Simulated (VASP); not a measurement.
Set up this calculation in VASP 6.6.1, as the native input.

```
Task                   : single point
Functional             : PBEsol
Dispersion             : D3(BJ)
Potentials or basis    : VASP PAW PBE potentials, release 64 (Se)
Cutoff                 : 500 eV
k mesh                 : 21 × 21 × 21
Occupations            : gaussian, width 0.1 eV
Spin                   : no spin polarisation
Dipole correction      : no
Further INCAR settings : ALGO = Normal; EDIFF = 1e-06; NBANDS = 9
```

The structure of Se lies in POSCAR:

```
Se
1.0
    1.9488198116      1.1251516428      0.7957694192
   -1.9488198116      1.1251516428      0.7957694192
    0.0000000000     -2.2503032857      0.7957694191
Se
1
Direct
    0.0000000000      0.0000000000      0.0000000000
```

This isn't the form of Se at room conditions, which is trigonal, of chains.

One way to write it, as run:

INCAR

```
  PREC = Accurate
  ENCUT = 500
  EDIFF = 1E-6
  ISMEAR = 0
  SIGMA = 0.1
  LREAL = F
  LASPH = T
  NELM = 120
  ALGO = Normal
  ISIF = 2
  LWAVE = F
  LCHARG = T
  GGA = PS
  IVDW = 12
  LELF = T
  LVHAR = T
  NBANDS = 9
  GGA_COMPAT = F
```

KPOINTS

```
regular mesh
0
Gamma
  21 21 21
```

Potentials or basis: VASP PAW PBE potentials, release 64 (Se).

Command:

```bash
$ cat potpaw_PBE.64/Se/POTCAR > POTCAR
$ mpirun -np 1 vasp_std > vasp.out
```

Results of the run:

| Item | Value |
| --- | --- |
| Pressure | 191.4 GPa |
| Band gap on the k mesh | zero (bands 3 and 4 overlap by 16.73 eV) |
| Dispersion energy per atom | -0.731 eV |

Caveat: the cell stands under pressure; the PAW data sets were made with another functional, which shifts forces and pressure a little.

Wall time 110 s on 1 thread of Intel(R) Xeon(R) Processor (Emerald Rapids) (shared host), peak memory 0.19 GiB.
